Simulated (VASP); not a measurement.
# F2 in VASP: further runs

Runs on F2. Level: BLYP. Tasks: single point, relaxation of the atoms.

Everything below comes from runs of VASP 6.6.1. Logs are shortened: lines on timing, memory, paths and dates and some standing lists are left out, and cuts for length are marked.

### Step 1. The cell of the first run

The cell holds a molecule in a box, 2 atoms: a = 12.000 Å, b = 12.300 Å, c = 12.600 Å, α = 90.00°, β = 90.00°, γ = 90.00°.

### Step 2. Single point, BLYP

INCAR

```
AGGAC    = 1.0          
AGGAX    = 1.0          
ALDAC    = 0.0          
ALDAX    = 1.0          
ALGO     = Normal         # electronic algorithm
EDIFF    = 1E-7           # SCF threshold, eV
ENCUT    = 520            # plane-wave cutoff, eV
GGA      = B5             # functional
ISIF     = 2              # what is computed and relaxed
ISMEAR   = -1             # smearing method
LASPH    = T              # aspherical terms in the spheres
LCHARG   = F              # write CHGCAR
LREAL    = F              # projectors in reciprocal space
LWAVE    = F              # write WAVECAR
NBANDS   = 14             # bands
NELM     = 100            # most SCF steps
PREC     = Accurate       # precision mode
SIGMA    = 0.01           # smearing width, eV
```

KPOINTS

```
k-points
0
Gamma
  1 1 1
```

POSCAR

```
F
1.0
   12.0000000000      0.0000000000      0.0000000000
    0.0000000000     12.3000000000      0.0000000000
    0.0000000000      0.0000000000     12.6000000000
F
2
Direct
    0.5000000000      0.5000000000      0.4432466276
    0.5000000000      0.5000000000      0.5567533724
```

Potentials or basis: VASP PAW PBE potentials, release 64 (F).

Command:

```console
$ cat potpaw_PBE.64/F/POTCAR > POTCAR
$ mpirun -np 1 vasp_gam > vasp.out
```

OUTCAR:

```text
EDIFF = 1E-7
   ENCUT = 520
   GGA = B5
   ISIF = 2
   ISMEAR = -1
   LASPH = T
   LREAL = F
   NELM = 100
   PREC = Accurate

 ion  position               nearest neighbor table
   1  0.500  0.500  0.443-   2 1.43
   2  0.500  0.500  0.557-   1 1.43

  LATTYP: Found a simple orthorhombic cell.
 ALAT       =    12.0000000000
 B/A-ratio  =     1.0250000000
 C/A-ratio  =     1.0500000000

  Lattice vectors:

 A1 = (  12.0000000000,   0.0000000000,   0.0000000000)
 A2 = (   0.0000000000,  12.3000000000,   0.0000000000)
 A3 = (   0.0000000000,   0.0000000000,  12.6000000000)

Analysis of symmetry for initial positions (statically):
=====================================================================
 Subroutine PRICEL returns:
 Original cell was already a primitive cell.

 Routine SETGRP: Setting up the symmetry group for a
 simple orthorhombic supercell.

 Subroutine GETGRP returns: Found  8 space group operations
 (whereof  8 operations were pure point group operations)
 out of a pool of  8 trial point group operations.

The static configuration has the point symmetry D_2h.

Analysis of symmetry for dynamics (positions and initial velocities):
=====================================================================
 Subroutine PRICEL returns:
 Original cell was already a primitive cell.

 Routine SETGRP: Setting up the symmetry group for a
 simple orthorhombic supercell.

 Subroutine GETGRP returns: Found  8 space group operations
 (whereof  8 operations were pure point group operations)
 out of a pool of  8 trial point group operations.

The dynamic configuration has the point symmetry D_2h.

 Subroutine INISYM returns: Found  8 space group operations
 (whereof  8 operations are pure point group operations),
 and found     1 'primitive' translations

----------------------------------------------------------------------------------------

                                     Primitive cell

  volume of cell :    1859.7600

  direct lattice vectors                    reciprocal lattice vectors
    12.000000000  0.000000000  0.000000000     0.083333333  0.000000000  0.000000000
[... 57 lines left out ...]
   LNONCOLLINEAR =      F non collinear calculations
   LSORBIT =      F    spin-orbit coupling
   LASPH  =      T    aspherical Exc in radial PAW
   ENCUT  =  520.0 eV  38.22 Ry    6.18 a.u.  22.31 22.87 23.43*2*pi/ulx,y,z
   NELM   =    100;   NELMIN=  2; NELMDL= -5     # of ELM steps
   EDIFF  = 0.1E-06   stopping-criterion for ELM
   LREAL  =      F    real-space projection
   EDIFFG = 0.1E-05   stopping-criterion for IOM
   NSW    =      0    number of steps for IOM
   IBRION =     -1    ionic relax: 0-MD 1-quasi-New 2-CG
   NFREE  =      0    steps in history (QN), initial steepest desc. (CG)
   ISIF   =      2    stress and relaxation
   ISYM   =      2    0-nonsym 1-usesym 2-fastsym
   POTIM  = 0.5000    time-step for ionic-motion
   TEBEG  =    0.0;   TEEND  =   0.0 temperature during run
   PSTRESS=    0.0 pullay stress
   NELECT =      14.0000    total number of electrons
   NUPDOWN=      -1.0000    fix difference up-down
   EMIN   =  10.00;   EMAX   =-10.00  energy-range for DOS
   EFERMI =   0.00;   METHOD = LEGACY
   ISMEAR =    -1;   SIGMA  =   0.01  broadening in eV -4-tet -1-fermi 0-gaus
   EFERMI_NEDOS =   21; number of points for ismear=-14 and -15
   IALGO  =     38    algorithm
   IMIX   =      4    mixing-type and parameters
     AMIX     =   0.40;   BMIX     =  1.00
     AMIX_MAG =   1.60;   BMIX_MAG =  1.00
  volume/ion in A,a.u.               =     929.88      6275.14
  Fermi-wavevector in a.u.,A,eV,Ry     =   0.320847  0.606314  1.400625  0.102943
  Thomas-Fermi vector in A             =   1.207823
   LORBIT       =      0    0 simple, 1 ext, 2 COOP (PROOUT), +10 PAW based schemes
   GGA     = B5    functional components
   LHFCALC =     F    Hartree Fock is set to
   AEXX    =    0.0000 exact exchange contribution
   IVDW    =     0    specifies the selected vdW correction
   LEPSILON=     F    determine dielectric tensor
   LRPA    =     F    only Hartree local field effects (RPA)
 non-spin polarized calculation
  energy-cutoff  :      520.00
  volume of cell :     1859.76
 maximum number of plane-waves:     25042
 NGX is ok and might be reduce to    90

 number of electron      13.9999994 magnetization

 Free energy of the ion-electron system (eV)
  ---------------------------------------------------
  ext. energy  EPLUGINS =         0.00000000
  ---------------------------------------------------
  free energy    TOTEN  =        -3.46365884 eV

  energy without entropy =       -3.46365884  energy(sigma->0) =       -3.46365884

 E-fermi :  -9.1819     XC(G=0):  -0.2743

 val. band max:       -9.4709800159   @ k =   0.0000   0.0000   0.0000
 cond. band min:      -6.0823247360   @ k =   0.0000   0.0000   0.0000
 fundamental gap:      3.3886552799
 Fermi energy:        -9.1818501975

 k-point     1 :       0.0000    0.0000    0.0000
  band No.  band energies     occupation
      1     -33.5569      2.00000
      2     -27.5891      2.00000
      3     -15.1372      2.00000
      4     -12.6667      2.00000
      5     -12.6667      2.00000
      6      -9.4710      2.00000
      7      -9.4710      2.00000
      8      -6.0823      0.00000
      9      -0.2287      0.00000
     10       0.5970      0.00000
     11       0.8011      0.00000
     12       0.8767      0.00000
     13       0.9153      0.00000
     14       0.9788      0.00000

------------------------ aborting loop because EDIFF is reached ----------------------------------------

  FORCE on cell =-STRESS in cart. coord.  units (eV):
  Direction    XX          YY          ZZ          XY          YZ          ZX
  --------------------------------------------------------------------------------------
  -------------------------------------------------------------------------------------
  Total       -0.1386535     -0.1389440      0.5144281      0.0000000      0.0000000      0.0000000
  in kB       -0.1194495     -0.1196998      0.4431782      0.0000000      0.0000000      0.0000000
  external PRESSURE =       0.0680096 kB  Pullay stress =       0.0000000 kB

 VOLUME and BASIS-vectors are now :
 -----------------------------------------------------------------------------
  energy-cutoff  :      520.00
  volume of cell :     1859.76
      direct lattice vectors                 reciprocal lattice vectors
    12.000000000  0.000000000  0.000000000     0.083333333  0.000000000  0.000000000
     0.000000000 12.300000000  0.000000000     0.000000000  0.081300813  0.000000000
     0.000000000  0.000000000 12.600000000     0.000000000  0.000000000  0.079365079

 POSITION                                       TOTAL-FORCE (eV/Angst)
 -----------------------------------------------------------------------------------
      6.00000      6.15000      5.58491         0.000000      0.000000     -0.439242
      6.00000      6.15000      7.01509         0.000000      0.000000      0.439242
 -----------------------------------------------------------------------------------
    total drift:                                0.000000     -0.000000      0.000000

  FREE ENERGIE OF THE ION-ELECTRON SYSTEM (eV)
  ---------------------------------------------------
  free  energy   TOTEN  =        -3.4636588371 eV

  energy  without entropy=       -3.4636588371  energy(sigma->0) =       -3.46365884
```

Wall time 5 min (1 thread of Intel Xeon 6975P-C (Granite Rapids), shared host); peak memory 1.3 GiB.

Results:

* Free energy: -3.4637 eV
* Largest force: 0.439 eV/Å
* Gap between the frontier levels: 3.39 eV

Forces on the atoms (eV/Å):
```
F    0.000  0.000 -0.439
F    0.000  0.000  0.439
```

Levels at points of the mesh, in eV from the valence-band top:
```tsv
k point	band 4	band 5	band 6	band 7	band 8	band 9	band 10	band 11
(0.00, 0.00, 0.00)	-3.20	-3.20	0.00	0.00	3.39	9.24	10.07	10.27
```

Caveat: the PAW data sets were made with another functional, which shifts forces and pressure a little.

### Step 3. Relaxation of the atoms, BLYP

INCAR

```
SYSTEM = F
PREC = Accurate
ENCUT = 520
EDIFF = 1E-6
ISMEAR = -1
SIGMA = 0.01
LREAL = .False.
LASPH = .True.
NELM = 80
ALGO = Normal
ISIF = 2
LWAVE = .False.
LCHARG = .False.
GGA = B5
ALDAX = 1.0
AGGAX = 1.0
AGGAC = 1.0
ALDAC = 0.0
IBRION = 2
NSW = 80
EDIFFG = -0.01
```

KPOINTS

```
Automatic mesh
0
Gamma
  1 1 1
  0 0 0
```

POSCAR

```
F
1.0
   12.0000000000      0.0000000000      0.0000000000
    0.0000000000     12.3000000000      0.0000000000
    0.0000000000      0.0000000000     12.6000000000
F
2
Direct
    0.5000000000      0.5000000000      0.4436507937
    0.5000000000      0.5000000000      0.5563492063
```

Potentials or basis: VASP PAW PBE potentials, release 64 (F).

Command:

```console
$ cat potpaw_PBE.64/F/POTCAR > POTCAR
$ mpirun -np 1 vasp_gam > vasp.out
```

Run time: 7.5 min. Hardware: 1 thread of Intel Xeon 6975P-C (Granite Rapids), shared host; peak memory 1.5 GiB.

It converged, with:

```yaml
Free_energy: -3.4665 eV
Energy_gained_by_relaxing: 4.6 meV/atom
Ionic_steps: 3
Gap_between_the_frontier_levels: 3.24 eV
```

The path:
| step | energy change (eV) | largest force (eV/Å) | pressure (GPa) |
| --- | --- | --- | --- |
| 1 | 0.0000 | 0.8040 | 0.02 |
| 2 | 0.0334 | 1.4826 | -0.07 |
| 3 | -0.0091 | 0.0019 | -0.01 |

Final structure:
```yaml
crystal:
  lattice:
    - [12.00000, 0.00000, 0.00000]
    - [0.00000, 12.30000, 0.00000]
    - [0.00000, 0.00000, 12.60000]
  atoms:
    - { symbol: F, position: [0.50000, 0.50000, 0.44272] }
    - { symbol: F, position: [0.50000, 0.50000, 0.55728] }
```

Levels at points of the mesh, in eV from the valence-band top:
| k point | band 4 | band 5 | band 6 | band 7 | band 8 | band 9 | band 10 | band 11 |
| --- | --- | --- | --- | --- | --- | --- | --- | --- |
| (0.00, 0.00, 0.00) | -3.08 | -3.08 | 0.00 | 0.00 | 3.24 | 9.29 | 10.12 | 10.32 |

Caveat: the PAW data sets were made with another functional, which shifts forces and pressure a little.
